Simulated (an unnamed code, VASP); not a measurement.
# One calculation of Sb, two programs

```
CELL_PARAMETERS angstrom
-1.56478 1.49038 2.48000
1.49038 -1.56478 2.48000
1.51963 1.51963 -2.52515
ATOMIC_POSITIONS crystal
Sb 0.00000 0.00000 0.00000
```

Change from the starting cell: equal xy, yz and zx shear strains of -3 %, crystal datasets.

Alike in both runs: task electric field gradients; functional PBE; k mesh 19 × 19 × 19; occupations fermi-dirac, width 0.05 eV; no spin polarisation.

|  | VASP | unnamed code |
| --- | --- | --- |
| version | VASP 6.6.1 | unnamed code |
| potentials or method | VASP PAW PBE potentials, release 64 (Sb), cutoff 520 eV | all-electron PAW with datasets made for the crystal, scalar-relativistic |

The unnamed code gave:

* pressure (GPa): 19.4
* traceless stress, the component that is largest in VASP (GPa): -0.92
* size of Vzz on the site where it differs most (V/Å²): 34.9

Q: Estimate VASP's values.

A: Pressure (GPa): 19.4; traceless stress, the component that is largest in VASP (GPa): -0.93; size of Vzz on the site where it differs most (V/Å²): 34.0.

The unnamed code ran all-electron here, and VASP with PAW potentials.

Spin-orbit coupling is off throughout.

Cost of the runs:

|  | VASP | unnamed code |
| --- | --- | --- |
| wall time | not given | 22 s |
| run on | 1 core | 1 thread |
| processor | Intel Xeon Platinum 8488C (Sapphire Rapids) | Intel Xeon 6975P-C (Granite Rapids) |
| launch command | `mpirun -np 1 vasp_std > vasp.out` | `dft run input.yaml --threads 1 --pin off --max-ram 3072MiB --backend cpu --events-out ev --progress --plain --runs-dir out` |

Each run was timed once on a shared host, so it is rough. A run may also have computed things that aren't shown. The unnamed code was a development build. These times show the scale of the cost.
